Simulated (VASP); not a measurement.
# GaP (Imm2) in VASP: a series of runs

Runs on GaP. Level: r2SCAN. Tasks: single point.

Program: VASP 6.6.1. These are calculated values, not measurements. Logs are shortened: lines on timing, memory, paths and dates and some standing lists are left out, and cuts for length are marked.

### 1 The cell of the first run

Symmetry: Imm2, No. 44, orthorhombic system. Conventional cell: a = 3.816 Å, b = 3.876 Å, c = 5.396 Å, α = 90.00°, β = 90.00°, γ = 90.00°. Within 3.1 Å of Ga (site symmetry mm2) lie 4 P at 2.34 to 2.35 Å. Within 3.1 Å of P (site symmetry mm2) lie 4 Ga at 2.34 to 2.35 Å.

### 2 Single point, r2SCAN (strained cell)

POSCAR reads:

```
GaP
1.0
    0.0210944430      2.7193394430      2.6982450000
    2.7193394430      0.0210944430      2.6982450000
    2.7404338859      2.7404338859     -0.0000000001
Ga P
1 1
Direct
    0.0010966775      0.0010966775     -0.0010966775
    0.2489033225      0.2489033225      0.2510966775
```

INCAR.step1 reads:

```
SYSTEM = GaP
PREC = Accurate
ENCUT = 550
ISMEAR = 0
SIGMA = 0.02
LREAL = .False.
LASPH = .True.
NELM = 120
NBANDS = 16
GGA = PE
ALGO = Normal
EDIFF = 1E-5
LWAVE = .True.
LCHARG = .False.
GGA_COMPAT = .False.
```

INCAR.step2 reads:

```
SYSTEM = GaP
PREC = Accurate
ENCUT = 550
EDIFF = 1E-6
ISMEAR = 0
SIGMA = 0.02
LREAL = .False.
LASPH = .True.
NELM = 120
ALGO = Normal
ISIF = 2
LWAVE = .False.
LCHARG = .False.
METAGGA = R2SCAN
LMIXTAU = .True.
NBANDS = 16
ISTART = 1
GGA_COMPAT = .False.
```

KPOINTS reads:

```
regular mesh
0
Gamma
  8 8 8
  0 0 0
```

Potentials or basis: VASP PAW PBE potentials, release 64 (Ga_d, P).

Launch:

```console
$ cat potpaw_PBE.64/Ga_d/POTCAR potpaw_PBE.64/P/POTCAR > POTCAR
$ cp INCAR.step1 INCAR
$ mpirun -np 1 vasp_std > vasp.out
$ cp INCAR.step2 INCAR
$ mpirun -np 1 vasp_std > vasp.out
```

OUTCAR:

```text
SYSTEM = GaP
   PREC = Accurate
   ENCUT = 550
   EDIFF = 1E-6
   ISMEAR = 0
   LREAL = .False.
   LASPH = .True.
   NELM = 120
   ISIF = 2
   METAGGA = R2SCAN
   ISTART = 1

 ion  position               nearest neighbor table
   1  0.001  0.001  0.999-   2 2.34   2 2.34   2 2.35   2 2.35
   2  0.249  0.249  0.251-   1 2.34   1 2.34   1 2.35   1 2.35

  LATTYP: Found a body centered orthorhombic cell.
 ALAT       =     3.8158946736
 B/A-ratio  =     1.0156356765
 C/A-ratio  =     1.4142135624

  Lattice vectors:

 A1 = (   2.7193394429,   0.0210944429,  -2.6982450001)
 A2 = (  -2.7193394430,  -0.0210944430,  -2.6982450000)
 A3 = (   0.0210944430,   2.7193394430,   2.6982450000)

Analysis of symmetry for initial positions (statically):
=====================================================================
 Subroutine PRICEL returns:
 Original cell was already a primitive cell.

 Routine SETGRP: Setting up the symmetry group for a
 body centered orthorhombic supercell.

 Subroutine GETGRP returns: Found  4 space group operations
 (whereof  4 operations were pure point group operations)
 out of a pool of  8 trial point group operations.

The static configuration has the point symmetry C_2v.

Analysis of symmetry for dynamics (positions and initial velocities):
=====================================================================
 Subroutine PRICEL returns:
 Original cell was already a primitive cell.

 Routine SETGRP: Setting up the symmetry group for a
 body centered orthorhombic supercell.

 Subroutine GETGRP returns: Found  4 space group operations
 (whereof  4 operations were pure point group operations)
 out of a pool of  8 trial point group operations.

The dynamic configuration has the point symmetry C_2v.

 Subroutine INISYM returns: Found  4 space group operations
 (whereof  4 operations are pure point group operations),
 and found     1 'primitive' translations

----------------------------------------------------------------------------------------

                                     Primitive cell

  volume of cell :      39.9036

  direct lattice vectors                    reciprocal lattice vectors
     0.021094443  2.719339443  2.698245000    -0.185305634  0.185305634  0.185305634
     2.719339443  0.021094443  2.698245000     0.185305634 -0.185305634  0.185305634
     2.740433886  2.740433886 -0.000000000     0.182452860  0.182452860 -0.185305634

  length of vectors
     3.830897814  3.830897814  3.875558768     0.320958773  0.320958773  0.317673213

  position of ions in fractional coordinates (direct lattice)
     0.001096678  0.001096678  0.998903322
     0.248903322  0.248903322  0.251096678

  ion indices of the primitive-cell ions
   primitive index   ion index
                 1           1
                 2           2

----------------------------------------------------------------------------------------

 KPOINTS: regular mesh

Automatic generation of k-mesh.
 Grid dimensions read from file:
 generate k-points for:    8    8    8

 Generating k-lattice:

  Cartesian coordinates                     Fractional coordinates (reciprocal lattice)
    -0.023163204  0.023163204  0.023163204     0.125000000 -0.000000000 -0.000000000
     0.023163204 -0.023163204  0.023163204    -0.000000000  0.125000000 -0.000000000
     0.022806607  0.022806607 -0.023163204     0.000000000  0.000000000  0.125000000

  Length of vectors
     0.040119847  0.040119847  0.039709152

  Shift w.r.t. Gamma in fractional coordinates (k-lattice)
     0.000000000  0.000000000  0.000000000

 Subroutine IBZKPT returns following result:
 ===========================================

 Found     95 irreducible k-points:

 Following reciprocal coordinates:
            Coordinates               Weight
  0.000000  0.000000  0.000000      1.000000
  0.125000  0.000000 -0.000000      4.000000
  0.250000  0.000000 -0.000000      4.000000
  0.375000  0.000000 -0.000000      4.000000
  0.500000  0.000000 -0.000000      2.000000
  0.125000  0.125000 -0.000000      2.000000
[... 16 lines left out ...]
  0.125000  0.000000  0.125000      4.000000
  0.250000  0.000000  0.125000      8.000000
 [... further k-points ...]
   k-points           NKPTS =     95   k-points in BZ     NKDIM =     95   number of bands    NBANDS=     16
   number of dos      NEDOS =    301   number of ions     NIONS =      2
   total plane-waves  NPLWV =  27000
   dimension x,y,z NGX =    30 NGY =   30 NGZ =   30
   dimension x,y,z NGXF=    60 NGYF=   60 NGZF=   60
   ions per type =               1   1
   NGX,Y,Z   is equivalent  to a cutoff of  13.02, 13.02, 12.87 a.u.
   NGXF,Y,Z  is equivalent  to a cutoff of  26.04, 26.04, 25.74 a.u.
 SYSTEM =  GaP
   PREC   = accura    normal or accurate (medium, high low for compatibility)
   ISTART =      1    job   : 0-new  1-cont  2-samecut
   ICHARG =      0    charge: 1-file 2-atom 10-const
   ISPIN  =      1    spin polarized calculation?
   LNONCOLLINEAR =      F non collinear calculations
   LSORBIT =      F    spin-orbit coupling
   LASPH  =      T    aspherical Exc in radial PAW
   ENCUT  =  550.0 eV  40.42 Ry    6.36 a.u.   7.33  7.33  7.41*2*pi/ulx,y,z
   NELM   =    120;   NELMIN=  2; NELMDL=  0     # of ELM steps
   EDIFF  = 0.1E-05   stopping-criterion for ELM
   LREAL  =      F    real-space projection
   EDIFFG = 0.1E-04   stopping-criterion for IOM
   NSW    =      0    number of steps for IOM
   IBRION =     -1    ionic relax: 0-MD 1-quasi-New 2-CG
   NFREE  =      0    steps in history (QN), initial steepest desc. (CG)
   ISIF   =      2    stress and relaxation
   ISYM   =      2    0-nonsym 1-usesym 2-fastsym
   POTIM  = 0.5000    time-step for ionic-motion
   TEBEG  =    0.0;   TEEND  =   0.0 temperature during run
   PSTRESS=    0.0 pullay stress
   NELECT =      18.0000    total number of electrons
   NUPDOWN=      -1.0000    fix difference up-down
   EMIN   =  10.00;   EMAX   =-10.00  energy-range for DOS
   EFERMI =   0.00;   METHOD = LEGACY
   ISMEAR =     0;   SIGMA  =   0.02  broadening in eV -4-tet -1-fermi 0-gaus
   EFERMI_NEDOS =   21; number of points for ismear=-14 and -15
   IALGO  =     38    algorithm
   IMIX   =      4    mixing-type and parameters
     AMIX     =   0.40;   BMIX     =  1.00
     AMIX_MAG =   1.60;   BMIX_MAG =  1.00
  volume/ion in A,a.u.               =      19.95       134.64
  Fermi-wavevector in a.u.,A,eV,Ry     =   1.255533  2.372614 21.447739  1.576364
  Thomas-Fermi vector in A             =   2.389285
   LORBIT       =      0    0 simple, 1 ext, 2 COOP (PROOUT), +10 PAW based schemes
   METAGGA = R2SCAN    functional components
   LHFCALC =     F    Hartree Fock is set to
   AEXX    =    0.0000 exact exchange contribution
   IVDW    =     0    specifies the selected vdW correction
   LEPSILON=     F    determine dielectric tensor
   LRPA    =     F    only Hartree local field effects (RPA)
 non-spin polarized calculation
 Gauss-broadening in eV      SIGMA  =   0.02
  energy-cutoff  :      550.00
  volume of cell :       39.90
 maximum number of plane-waves:      1195
 NGX is ok and might be reduce to    30
   NGX = 15   NGY = 15   NGZ = 15

 number of electron      17.9999991 magnetization

 Free energy of the ion-electron system (eV)
  ---------------------------------------------------
  ext. energy  EPLUGINS =         0.00000000
  ---------------------------------------------------
  free energy    TOTEN  =       -21.45809188 eV

  energy without entropy =      -21.45809188  energy(sigma->0) =      -21.45809188

 E-fermi :   4.7520     XC(G=0): -10.6194

 val. band max:        4.6603612687   @ k =   0.0000   0.0000   0.0000
 cond. band min:       6.3860336430   @ k =   0.5000   0.5000  -0.0000
 fundamental gap:      1.7256723743
 Fermi energy:         4.7520146139

 k-point     1 :       0.0000    0.0000    0.0000
  band No.  band energies     occupation
      1     -10.4045      2.00000
      2     -10.4033      2.00000
      3     -10.4016      2.00000
      4     -10.2856      2.00000
      5     -10.2842      2.00000
      6      -8.5228      2.00000
[... 8 lines left out ...]
     15      14.8323      0.00000
     16      14.9751      0.00000

 k-point     2 :       0.1250    0.0000   -0.0000
  band No.  band energies     occupation
      1     -10.4216      2.00000
      2     -10.3978      2.00000
      3     -10.3970      2.00000
      4     -10.2856      2.00000
      5     -10.2843      2.00000
      6      -8.3020      2.00000
[... 8 lines left out ...]
     15      14.3259      0.00000
     16      15.0882      0.00000

 k-point     3 :       0.2500    0.0000   -0.0000
  band No.  band energies     occupation
      1     -10.4594      2.00000
      2     -10.3861      2.00000
      3     -10.3854      2.00000
      4     -10.2840      2.00000
      5     -10.2829      2.00000
      6      -7.6792      2.00000
[... 8 lines left out ...]
     15      14.1562      0.00000
     16      15.1857      0.00000

 k-point     4 :       0.3750    0.0000   -0.0000
  band No.  band energies     occupation
      1     -10.4920      2.00000
      2     -10.3770      2.00000
      3     -10.3763      2.00000
      4     -10.2797      2.00000
      5     -10.2788      2.00000
      6      -6.8108      2.00000
[... 8 lines left out ...]
     15      15.3198      0.00000
     16      15.4773      0.00000
[... 324 lines left out ...]
 k-point    22 :      -0.0000   -0.0000    0.1250
  band No.  band energies     occupation
      1     -10.4198      2.00000
      2     -10.3993      2.00000
      3     -10.3970      2.00000
      4     -10.2858      2.00000
      5     -10.2840      2.00000
      6      -8.3077      2.00000
[... 8 lines left out ...]
     15      14.3150      0.00000
     16      15.0494      0.00000

 k-point    23 :       0.1250    0.0000    0.1250
  band No.  band energies     occupation
      1     -10.4316      2.00000
      2     -10.3934      2.00000
      3     -10.3915      2.00000
      4     -10.2891      2.00000
      5     -10.2816      2.00000
      6      -8.2342      2.00000
[... 8 lines left out ...]
     15      15.1921      0.00000
     16      15.4421      0.00000

 k-point    24 :       0.2500    0.0000    0.1250
  band No.  band energies     occupation
      1     -10.4613      2.00000
      2     -10.3828      2.00000
      3     -10.3800      2.00000
      4     -10.2925      2.00000
      5     -10.2782      2.00000
      6      -7.7444      2.00000
[... 8 lines left out ...]
     15      15.1894      0.00000
     16      16.4880      0.00000

 [... further k-points ...]

------------------------ aborting loop because EDIFF is reached ----------------------------------------

  FORCE on cell =-STRESS in cart. coord.  units (eV):
  Direction    XX          YY          ZZ          XY          YZ          ZX
  --------------------------------------------------------------------------------------
  -------------------------------------------------------------------------------------
  Total        0.2721968      0.2721968      0.4222727     -0.2895607      0.0000000      0.0000000
  in kB       10.9290289     10.9290289     16.9547533    -11.6262072      0.0000000      0.0000000
  external PRESSURE =      12.9376037 kB  Pullay stress =       0.0000000 kB

 VOLUME and BASIS-vectors are now :
 -----------------------------------------------------------------------------
  energy-cutoff  :      550.00
  volume of cell :       39.90
      direct lattice vectors                 reciprocal lattice vectors
     0.021094443  2.719339443  2.698245000    -0.185305634  0.185305634  0.185305634
     2.719339443  0.021094443  2.698245000     0.185305634 -0.185305634  0.185305634
     2.740433886  2.740433886 -0.000000000     0.182452860  0.182452860 -0.185305634

 POSITION                                       TOTAL-FORCE (eV/Angst)
 -----------------------------------------------------------------------------------
      2.74043      2.74043      0.00592        -0.000000     -0.000000     -0.003801
      1.37022      1.37022      1.34320         0.000000      0.000000      0.003801
 -----------------------------------------------------------------------------------
    total drift:                               -0.000002     -0.000002     -0.004917

  FREE ENERGIE OF THE ION-ELECTRON SYSTEM (eV)
  ---------------------------------------------------
  free  energy   TOTEN  =       -21.4580918828 eV

  energy  without entropy=      -21.4580918828  energy(sigma->0) =      -21.45809188
```

It took 2.3 min on 1 thread of Intel Xeon Platinum 8559C (Emerald Rapids), shared host; peak memory 0.21 GiB.

What came out:

```
Free energy            : -21.4581 eV
Pressure               : 1.3 GPa
Largest force          : 0.004 eV/Å
Band gap on the k mesh : 1.73 eV (least direct gap 2.41 eV)
```

Forces on the atoms (eV/Å):
```
Ga   0.000  0.000 -0.004
P    0.000  0.000  0.004
```

Caveat: the cell differs from its parent crystal (strained cell); the PAW data sets were made with another functional, which shifts forces and pressure a little. A k mesh can miss the band edges.

### 3 Single point, r2SCAN

POSCAR is that of step 2.

INCAR.step1 reads:

```
SYSTEM = GaP
ALGO = Normal
EDIFF = 1E-5
ENCUT = 550
GGA = PE
GGA_COMPAT = .FALSE.
ISMEAR = 0
LASPH = .TRUE.
LCHARG = .FALSE.
LREAL = .FALSE.
LWAVE = .TRUE.
NBANDS = 16
NELM = 120
PREC = Accurate
SIGMA = 0.01
```

INCAR.step2 reads:

```
SYSTEM = GaP
ALGO = Normal
EDIFF = 1E-6
ENCUT = 550
GGA_COMPAT = .FALSE.
ISIF = 2
ISMEAR = 0
ISTART = 1
LASPH = .TRUE.
LCHARG = .FALSE.
LMIXTAU = .TRUE.
LREAL = .FALSE.
LWAVE = .FALSE.
METAGGA = R2SCAN
NBANDS = 16
NELM = 120
PREC = Accurate
SIGMA = 0.01
```

KPOINTS reads:

```
k-points
0
G
  8 8 8
  0 0 0
```

Potentials or basis: VASP PAW PBE potentials, release 64 (Ga_d, P).

Launch:

```console
$ cat potpaw_PBE.64/Ga_d/POTCAR potpaw_PBE.64/P/POTCAR > POTCAR
$ cp INCAR.step1 INCAR
$ mpirun -np 1 vasp_std > vasp.out
$ cp INCAR.step2 INCAR
$ mpirun -np 1 vasp_std > vasp.out
```

It took 2.4 min on 1 thread of Intel Xeon Platinum 8559C (Emerald Rapids), shared host; peak memory 0.21 GiB.

Results (log left out):

* Free energy: -21.4581 eV
* Pressure: 1.3 GPa
* Largest force: 0.004 eV/Å
* Band gap on the k mesh: 1.73 eV (least direct gap 2.41 eV)

Forces in eV/Å, atoms in the order of the input:
```
Ga   0.000  0.000 -0.004
P    0.000  0.000  0.004
```

Stress tensor (GPa, compression positive):
```
 1.09 -1.16  0.00
-1.16  1.09  0.00
 0.00  0.00  1.70
```

Levels at points of the mesh, in eV from the valence-band top:
| k point | band 6 | band 7 | band 8 | band 9 | band 10 | band 11 | band 12 | band 13 |
| --- | --- | --- | --- | --- | --- | --- | --- | --- |
| (0.00, 0.00, 0.00) | -13.18 | -0.13 | -0.02 | 0.00 | 2.41 | 4.05 | 4.14 | 4.24 |
| (0.50, 0.00, 0.00) | -10.94 | -6.96 | -1.34 | -1.22 | 1.95 | 4.91 | 5.02 | 8.77 |
| (0.50, 0.50, 0.00) | -9.99 | -7.04 | -3.03 | -2.84 | 1.73 | 2.06 | 11.37 | 11.45 |
| (0.00, 0.00, 0.50) | -11.01 | -7.00 | -1.21 | -1.19 | 2.12 | 5.04 | 5.05 | 8.86 |
| (0.50, 0.00, 0.50) | -10.03 | -7.09 | -2.88 | -2.88 | 1.85 | 2.07 | 11.38 | 11.39 |

Caveat: the PAW data sets were made with another functional, which shifts forces and pressure a little. A k mesh can miss the band edges.

### 4 Single point, r2SCAN

POSCAR is that of step 3.

INCAR.step1 reads:

```
PREC     = Accurate       # precision mode
ENCUT    = 550            # plane-wave cutoff, eV
ISMEAR   = 0              # smearing method
SIGMA    = 0.01           # smearing width, eV
LREAL    = F              # projectors in reciprocal space
LASPH    = T              # aspherical terms in the spheres
NELM     = 120            # most SCF steps
NBANDS   = 16             # bands
GGA      = PE             # functional
ALGO     = Normal         # electronic algorithm
EDIFF    = 1E-5           # SCF threshold, eV
LWAVE    = T              # write WAVECAR
LCHARG   = F              # write CHGCAR
GGA_COMPAT= F
```

INCAR.step2 reads:

```
PREC     = Accurate       # precision mode
ENCUT    = 550            # plane-wave cutoff, eV
EDIFF    = 1E-6           # SCF threshold, eV
ISMEAR   = 0              # smearing method
SIGMA    = 0.01           # smearing width, eV
LREAL    = F              # projectors in reciprocal space
LASPH    = T              # aspherical terms in the spheres
NELM     = 120            # most SCF steps
ALGO     = Normal         # electronic algorithm
ISIF     = 2              # what is computed and relaxed
LWAVE    = F              # write WAVECAR
LCHARG   = F              # write CHGCAR
METAGGA  = R2SCAN         # meta-GGA
LMIXTAU  = T            
NBANDS   = 16             # bands
ISTART   = 1            
GGA_COMPAT= F
```

KPOINTS reads:

```
regular mesh
0
Gamma
  8 8 8
```

Launch:

```console
$ cat potpaw_PBE.64/Ga_d/POTCAR potpaw_PBE.64/P/POTCAR > POTCAR
$ cp INCAR.step1 INCAR
$ mpirun -np 1 vasp_std > vasp.out
$ cp INCAR.step2 INCAR
$ mpirun -np 1 vasp_std > vasp.out
```

Wall time 2.3 min (1 thread of Intel Xeon Platinum 8559C (Emerald Rapids), shared host); peak memory 0.21 GiB.

It converged, with:

* Free energy: -21.4581 eV
* Pressure: 1.3 GPa
* Largest force: 0.004 eV/Å
* Band gap on the k mesh: 1.73 eV (least direct gap 2.41 eV)

Forces on the atoms (eV/Å):
```
Ga   0.000  0.000 -0.004
P    0.000  0.000  0.004
```

Stress tensor (GPa, compression positive):
```
 1.09 -1.16  0.00
-1.16  1.09  0.00
 0.00  0.00  1.70
```

Levels at points of the mesh, in eV from the valence-band top:
```
           k point  band 7  band 8  band 9  band 10  band 11  band 12
(0.00, 0.00, 0.00)   -0.13   -0.02    0.00     2.41     4.05     4.14
(0.50, 0.00, 0.00)   -6.96   -1.34   -1.22     1.95     4.91     5.02
(0.50, 0.50, 0.00)   -7.04   -3.03   -2.84     1.73     2.06    11.37
(0.00, 0.00, 0.50)   -7.00   -1.21   -1.19     2.12     5.04     5.05
(0.50, 0.00, 0.50)   -7.09   -2.88   -2.88     1.85     2.07    11.38
```

Caveat: the PAW data sets were made with another functional, which shifts forces and pressure a little. A k mesh can miss the band edges.
